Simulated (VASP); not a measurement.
# CO2 (Pa-3) in VASP: single point with PBEsol

Aim: the single point of CO2 with PBEsol.

Program: VASP 6.6.1. These are calculated values, not measurements. Logs are shortened: lines on timing, memory, paths and dates and some standing lists are left out, and cuts for length are marked.

### Step 1. The cell of the first run

The structure is cubic, space group Pa-3 (No. 205). Conventional cell: a = 4.627 Å, b = 4.627 Å, c = 4.627 Å, α = 90.00°, β = 90.00°, γ = 90.00°. Within 1.6 Å of C (site symmetry -3) lie 2 O at 1.15 Å. O (site symmetry 3) has 1 C at 1.15 Å within 1.6 Å.

### Step 2. Single point, PBEsol

Contents of INCAR:

```
SYSTEM = CO2
PREC = Accurate ; ENCUT = 1340
EDIFF = 1E-6 ; ISMEAR = 0
SIGMA = 0.01 ; LREAL = .FALSE.
LASPH = .TRUE. ; NELM = 120
ALGO = Normal ; ISIF = 2
LWAVE = .FALSE. ; LCHARG = .FALSE.
GGA = PS ; NBANDS = 44
GGA_COMPAT = .FALSE.
```

Contents of KPOINTS:

```
regular mesh
0
G
  4 4 4
  0 0 0
```

Contents of POSCAR:

```
CO2
1.0
    4.6274239185      0.0000000000      0.0000000000
    0.0000000000      4.6274239185      0.0000000000
    0.0000000000      0.0000000000      4.6274239185
C O
4 8
Direct
    0.0000000000      0.0000000000      0.0000000000
    0.5000000000      0.0000000000      0.5000000000
    0.5000000000      0.5000000000      0.0000000000
    0.0000000000      0.5000000000      0.5000000000
    0.1440445778      0.1440445778      0.1440445778
    0.8559554222      0.8559554222      0.8559554222
    0.3559554222      0.8559554222      0.6440445778
    0.6440445778      0.1440445778      0.3559554222
    0.6440445778      0.3559554222      0.8559554222
    0.3559554222      0.6440445778      0.1440445778
    0.8559554222      0.6440445778      0.3559554222
    0.1440445778      0.3559554222      0.6440445778
```

Potentials or basis: VASP PAW PBE potentials, release 64 (C_h, O_h).

On the command line:

```bash
$ cat potpaw_PBE.64/C_h/POTCAR potpaw_PBE.64/O_h/POTCAR > POTCAR
$ mpirun -np 1 vasp_std > vasp.out
```

OUTCAR:

```text
SYSTEM = CO2
   PREC = Accurate
   ENCUT = 1340
   EDIFF = 1E-6
   ISMEAR = 0
   LREAL = .FALSE.
   LASPH = .TRUE.
   NELM = 120
   ISIF = 2
   GGA = PS

 ion  position               nearest neighbor table
   1  0.000  0.000  0.000-   5 1.15   6 1.15
   2  0.500  0.000  0.500-   7 1.15   8 1.15
   3  0.500  0.500  0.000-   9 1.15  10 1.15
   4  0.000  0.500  0.500-  11 1.15  12 1.15
   5  0.144  0.144  0.144-   1 1.15
   6  0.856  0.856  0.856-   1 1.15
   7  0.356  0.856  0.644-   2 1.15
   8  0.644  0.144  0.356-   2 1.15
   9  0.644  0.356  0.856-   3 1.15
  10  0.356  0.644  0.144-   3 1.15
  11  0.856  0.644  0.356-   4 1.15
  12  0.144  0.356  0.644-   4 1.15

  LATTYP: Found a simple cubic cell.
 ALAT       =     4.6274239185

  Lattice vectors:

 A1 = (   4.6274239185,   0.0000000000,   0.0000000000)
 A2 = (   0.0000000000,   4.6274239185,   0.0000000000)
 A3 = (   0.0000000000,   0.0000000000,   4.6274239185)

Analysis of symmetry for initial positions (statically):
=====================================================================
 Subroutine PRICEL returns:
 Original cell was already a primitive cell.

 Routine SETGRP: Setting up the symmetry group for a
 simple cubic supercell.

 Subroutine GETGRP returns: Found 24 space group operations
 (whereof  6 operations were pure point group operations)
 out of a pool of 48 trial point group operations.

The static configuration has the point symmetry S_6 .
 The point group associated with its full space group is T_h .

Analysis of symmetry for dynamics (positions and initial velocities):
=====================================================================
 Subroutine PRICEL returns:
 Original cell was already a primitive cell.

 Routine SETGRP: Setting up the symmetry group for a
 simple cubic supercell.

 Subroutine GETGRP returns: Found 24 space group operations
 (whereof  6 operations were pure point group operations)
 out of a pool of 48 trial point group operations.

The dynamic configuration has the point symmetry S_6 .
 The point group associated with its full space group is T_h .

 Subroutine INISYM returns: Found 24 space group operations
 (whereof  6 operations are pure point group operations),
 and found     1 'primitive' translations

----------------------------------------------------------------------------------------

                                     Primitive cell

  volume of cell :      99.0873

  direct lattice vectors                    reciprocal lattice vectors
     4.627423918  0.000000000  0.000000000     0.216102959  0.000000000  0.000000000
     0.000000000  4.627423918  0.000000000     0.000000000  0.216102959  0.000000000
     0.000000000  0.000000000  4.627423918     0.000000000  0.000000000  0.216102959

  length of vectors
     4.627423918  4.627423918  4.627423918     0.216102959  0.216102959  0.216102959

  position of ions in fractional coordinates (direct lattice)
     0.000000000  0.000000000  0.000000000
     0.500000000  0.000000000  0.500000000
     0.500000000  0.500000000  0.000000000
     0.000000000  0.500000000  0.500000000
     0.144044578  0.144044578  0.144044578
     0.855955422  0.855955422  0.855955422
     0.355955422  0.855955422  0.644044578
     0.644044578  0.144044578  0.355955422
     0.644044578  0.355955422  0.855955422
     0.355955422  0.644044578  0.144044578
     0.855955422  0.644044578  0.355955422
     0.144044578  0.355955422  0.644044578

  ion indices of the primitive-cell ions
   primitive index   ion index
                 1           1
                 2           2
                 3           3
                 4           4
                 5           5
                 6           6
                 7           7
                 8           8
                 9           9
                10          10
                11          11
                12          12

----------------------------------------------------------------------------------------

 KPOINTS: regular mesh

Automatic generation of k-mesh.
 Grid dimensions read from file:
 generate k-points for:    4    4    4

 Generating k-lattice:

  Cartesian coordinates                     Fractional coordinates (reciprocal lattice)
     0.054025740  0.000000000  0.000000000     0.250000000  0.000000000  0.000000000
     0.000000000  0.054025740  0.000000000     0.000000000  0.250000000  0.000000000
     0.000000000  0.000000000  0.054025740     0.000000000  0.000000000  0.250000000

  Length of vectors
     0.054025740  0.054025740  0.054025740

  Shift w.r.t. Gamma in fractional coordinates (k-lattice)
     0.000000000  0.000000000  0.000000000

 Subroutine IBZKPT returns following result:
 ===========================================

 Found     11 irreducible k-points:

 Following reciprocal coordinates:
            Coordinates               Weight
  0.000000  0.000000  0.000000      1.000000
  0.250000  0.000000  0.000000      6.000000
  0.500000  0.000000  0.000000      3.000000
  0.250000  0.250000  0.000000     12.000000
  0.500000  0.250000  0.000000      6.000000
 -0.250000  0.500000  0.000000      6.000000
  0.500000  0.500000  0.000000      3.000000
  0.250000  0.250000  0.250000      8.000000
  0.500000  0.250000  0.250000     12.000000
  0.500000  0.500000  0.250000      6.000000
  0.500000  0.500000  0.500000      1.000000
   k-points           NKPTS =     11   k-points in BZ     NKDIM =     11   number of bands    NBANDS=     44
   number of dos      NEDOS =    301   number of ions     NIONS =     12
   total plane-waves  NPLWV = 175616
   dimension x,y,z NGX =    56 NGY =   56 NGZ =   56
   dimension x,y,z NGXF=   112 NGYF=  112 NGZF=  112
   ions per type =               4   8
   NGX,Y,Z   is equivalent  to a cutoff of  20.12, 20.12, 20.12 a.u.
   NGXF,Y,Z  is equivalent  to a cutoff of  40.24, 40.24, 40.24 a.u.
 SYSTEM =  CO2
   PREC   = accura    normal or accurate (medium, high low for compatibility)
   ISTART =      0    job   : 0-new  1-cont  2-samecut
   ICHARG =      2    charge: 1-file 2-atom 10-const
   ISPIN  =      1    spin polarized calculation?
   LNONCOLLINEAR =      F non collinear calculations
   LSORBIT =      F    spin-orbit coupling
   LASPH  =      T    aspherical Exc in radial PAW
   ENCUT  = 1340.0 eV  98.49 Ry    9.92 a.u.  13.81 13.81 13.81*2*pi/ulx,y,z
   NELM   =    120;   NELMIN=  2; NELMDL= -5     # of ELM steps
   EDIFF  = 0.1E-05   stopping-criterion for ELM
   LREAL  =      F    real-space projection
   EDIFFG = 0.1E-04   stopping-criterion for IOM
   NSW    =      0    number of steps for IOM
   IBRION =     -1    ionic relax: 0-MD 1-quasi-New 2-CG
   NFREE  =      0    steps in history (QN), initial steepest desc. (CG)
   ISIF   =      2    stress and relaxation
   ISYM   =      2    0-nonsym 1-usesym 2-fastsym
   POTIM  = 0.5000    time-step for ionic-motion
   TEBEG  =    0.0;   TEEND  =   0.0 temperature during run
   PSTRESS=    0.0 pullay stress
   NELECT =      64.0000    total number of electrons
   NUPDOWN=      -1.0000    fix difference up-down
   EMIN   =  10.00;   EMAX   =-10.00  energy-range for DOS
   EFERMI =   0.00;   METHOD = LEGACY
   ISMEAR =     0;   SIGMA  =   0.01  broadening in eV -4-tet -1-fermi 0-gaus
   EFERMI_NEDOS =   21; number of points for ismear=-14 and -15
   IALGO  =     38    algorithm
   IMIX   =      4    mixing-type and parameters
     AMIX     =   0.40;   BMIX     =  1.00
     AMIX_MAG =   1.60;   BMIX_MAG =  1.00
  volume/ion in A,a.u.               =       8.26        55.72
  Fermi-wavevector in a.u.,A,eV,Ry     =   1.415127  2.674203 27.246830  2.002586
  Thomas-Fermi vector in A             =   2.536598
   LORBIT       =      0    0 simple, 1 ext, 2 COOP (PROOUT), +10 PAW based schemes
   GGA     = PS    functional components
   LHFCALC =     F    Hartree Fock is set to
   AEXX    =    0.0000 exact exchange contribution
   IVDW    =     0    specifies the selected vdW correction
   LEPSILON=     F    determine dielectric tensor
   LRPA    =     F    only Hartree local field effects (RPA)
 non-spin polarized calculation
 Gauss-broadening in eV      SIGMA  =   0.01
  energy-cutoff  :     1340.00
  volume of cell :       99.09
 maximum number of plane-waves:     11152
   NGX = 27   NGY = 27   NGZ = 27

 number of electron      64.0000004 magnetization

 Free energy of the ion-electron system (eV)
  ---------------------------------------------------
  ext. energy  EPLUGINS =         0.00000000
  ---------------------------------------------------
  free energy    TOTEN  =       -92.60752985 eV

  energy without entropy =      -92.60752985  energy(sigma->0) =      -92.60752985

 E-fermi :   2.1286     XC(G=0): -11.2646

 val. band max:        2.0499606550   @ k =   0.0000   0.0000   0.0000
 cond. band min:       8.7667225169   @ k =   0.5000   0.2500   0.2500
 fundamental gap:      6.7167618619
 Fermi energy:         2.1285643902

 k-point     1 :       0.0000    0.0000    0.0000
  band No.  band energies     occupation
      1     -20.2899      2.00000
      2     -18.8498      2.00000
      3     -18.8498      2.00000
      4     -18.8498      2.00000
      5     -18.3218      2.00000
      6     -18.3218      2.00000
[... 36 lines left out ...]
     43      14.5110      0.00000
     44      14.5110      0.00000

 k-point     2 :       0.2500    0.0000    0.0000
  band No.  band energies     occupation
      1     -20.1352      2.00000
      2     -19.1796      2.00000
      3     -18.8511      2.00000
      4     -18.8499      2.00000
      5     -18.2776      2.00000
      6     -18.2531      2.00000
[... 36 lines left out ...]
     43      14.8090      0.00000
     44      14.8562      0.00000

 k-point     3 :       0.5000    0.0000    0.0000
  band No.  band energies     occupation
      1     -19.7168      2.00000
      2     -19.7168      2.00000
      3     -18.8509      2.00000
      4     -18.8509      2.00000
      5     -18.1993      2.00000
      6     -18.1993      2.00000
[... 36 lines left out ...]
     43      15.1310      0.00000
     44      15.1310      0.00000

 k-point     4 :       0.2500    0.2500    0.0000
  band No.  band energies     occupation
      1     -19.9904      2.00000
      2     -19.1230      2.00000
      3     -19.1207      2.00000
      4     -18.8851      2.00000
      5     -18.2570      2.00000
      6     -18.1891      2.00000
[... 271 lines left out ...]
     43      14.2765      0.00000
     44      14.2765      0.00000

 k-point    10 :       0.5000    0.5000    0.2500
  band No.  band energies     occupation
      1     -19.2705      2.00000
      2     -19.2705      2.00000
      3     -19.2705      2.00000
      4     -19.2705      2.00000
      5     -18.1855      2.00000
      6     -18.1855      2.00000
[... 36 lines left out ...]
     43      13.4925      0.00000
     44      13.4925      0.00000

 k-point    11 :       0.5000    0.5000    0.5000
  band No.  band energies     occupation
      1     -19.2245      2.00000
      2     -19.2245      2.00000
      3     -19.2245      2.00000
      4     -19.2245      2.00000
      5     -18.2421      2.00000
      6     -18.2421      2.00000
[... 36 lines left out ...]
     43      13.2538      0.00000
     44      13.2538      0.00000

------------------------ aborting loop because EDIFF is reached ----------------------------------------

  FORCE on cell =-STRESS in cart. coord.  units (eV):
  Direction    XX          YY          ZZ          XY          YZ          ZX
  --------------------------------------------------------------------------------------
  -------------------------------------------------------------------------------------
  Total       18.6148650     18.6148650     18.6148650     -0.0000000      0.0000000      0.0000000
  in kB      300.9903774    300.9903774    300.9903774     -0.0000000      0.0000000      0.0000000
  external PRESSURE =     300.9903774 kB  Pullay stress =       0.0000000 kB

 VOLUME and BASIS-vectors are now :
 -----------------------------------------------------------------------------
  energy-cutoff  :     1340.00
  volume of cell :       99.09
      direct lattice vectors                 reciprocal lattice vectors
     4.627423918  0.000000000  0.000000000     0.216102959  0.000000000  0.000000000
     0.000000000  4.627423918  0.000000000     0.000000000  0.216102959  0.000000000
     0.000000000  0.000000000  4.627423918     0.000000000  0.000000000  0.216102959

 POSITION                                       TOTAL-FORCE (eV/Angst)
 -----------------------------------------------------------------------------------
      0.00000      0.00000      0.00000         0.000000      0.000000     -0.000000
      2.31371      0.00000      2.31371         0.000000      0.000000     -0.000000
      2.31371      2.31371      0.00000         0.000000      0.000000     -0.000000
      0.00000      2.31371      2.31371         0.000000      0.000000     -0.000000
      0.66656      0.66656      0.66656         0.065884      0.065884      0.065884
      3.96087      3.96087      3.96087        -0.065884     -0.065884     -0.065884
      1.64716      3.96087      2.98027        -0.065884     -0.065884      0.065884
      2.98027      0.66656      1.64716         0.065884      0.065884     -0.065884
      2.98027      1.64716      3.96087         0.065884     -0.065884     -0.065884
      1.64716      2.98027      0.66656        -0.065884      0.065884      0.065884
      3.96087      2.98027      1.64716        -0.065884      0.065884     -0.065884
      0.66656      1.64716      2.98027         0.065884     -0.065884      0.065884
 -----------------------------------------------------------------------------------
    total drift:                                0.000000      0.000000      0.000000

  FREE ENERGIE OF THE ION-ELECTRON SYSTEM (eV)
  ---------------------------------------------------
  free  energy   TOTEN  =       -92.6075298481 eV

  energy  without entropy=      -92.6075298481  energy(sigma->0) =      -92.60752985
```

It took 6.2 min on 1 thread of AMD EPYC 7R43 (Zen 3), shared host; peak memory 0.47 GiB.

What came out:

```
Free energy            : -92.6075 eV
Pressure               : 30.1 GPa
Largest force          : 0.114 eV/Å
Band gap on the k mesh : 6.72 eV (least direct gap 6.89 eV)
```

Forces on the atoms (eV/Å):
```
C    0.000  0.000  0.000
C    0.000  0.000  0.000
C    0.000  0.000  0.000
C    0.000  0.000  0.000
O    0.066  0.066  0.066
O   -0.066 -0.066 -0.066
O   -0.066 -0.066  0.066
O    0.066  0.066 -0.066
O    0.066 -0.066 -0.066
O   -0.066  0.066  0.066
O   -0.066  0.066 -0.066
O    0.066 -0.066  0.066
```

Levels at points of the mesh, in eV from the valence-band top:
```csv
k point,band 30,band 31,band 32,band 33,band 34,band 35
"(0.00, 0.00, 0.00)",-0.71,0.00,0.00,7.03,7.03,7.03
"(0.50, 0.00, 0.00)",-0.95,-0.14,-0.14,6.97,6.97,7.57
"(0.50, 0.50, 0.00)",-0.78,-0.78,-0.78,6.97,6.97,6.97
"(0.50, 0.50, 0.50)",-1.04,-1.04,-1.04,6.82,6.82,6.82
```

Caveat: the cell stands under pressure; this functional lacks dispersion, which holds the molecules together, so the pressure and a relaxed volume are unreliable; the PAW data sets were made with another functional, which shifts forces and pressure a little. A k mesh can miss the band edges.
